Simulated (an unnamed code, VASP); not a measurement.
# Two plane-wave programs on ZrS

```xyz
2
Lattice="0.0000 2.5570 2.5570 2.5570 0.0000 2.5570 2.5570 2.5570 0.0000" Properties=species:S:1:pos:R:3 pbc="T T T"
Zr    0.0000    0.0000    0.0000
S     2.5570    2.5570    2.5570
```

Alike in both runs: task single point; functional PBEsol; k mesh 14 × 14 × 14; occupations gaussian, width 0.1 eV; no spin polarisation.

```csv
,VASP,unnamed code
version,VASP 6.6.1,unnamed code
potentials or method,"VASP PAW PBE potentials, release 64 (Zr_sv, S), cutoff 520 eV","scalar-relativistic, plane waves, PAW"
valence electrons in the cell,18,18
```

```csv
,VASP,unnamed code,unnamed code less VASP
gap on the k mesh at the Fermi level (eV),none,none,-
pressure (GPa),5.1,4.8,-0.25
```

VASP's potentials were made for PBE, not for PBEsol. A gap of «none» marks a metal or a gap that the smearing closes.

Cost of the runs:

|  | VASP | unnamed code |
| --- | --- | --- |
| wall time | not given | 4.7 s |
| run on | 1 core | 1 thread |
| processor | Intel Xeon Platinum 8559C (Emerald Rapids) | Intel Xeon Platinum 8259CL (Skylake/Cascade Lake) |
| launch command | `mpirun -np 1 vasp_std > vasp.out` | `dft run input.yaml --threads 1 --pin off --max-ram 2560MiB --backend cpu --events-out ev --progress --plain --runs-dir out` |

Each run was timed once on a host shared with other jobs, which can slow it. A run may also have computed things that aren't shown. The unnamed code was a development build. These times show the scale of the cost.
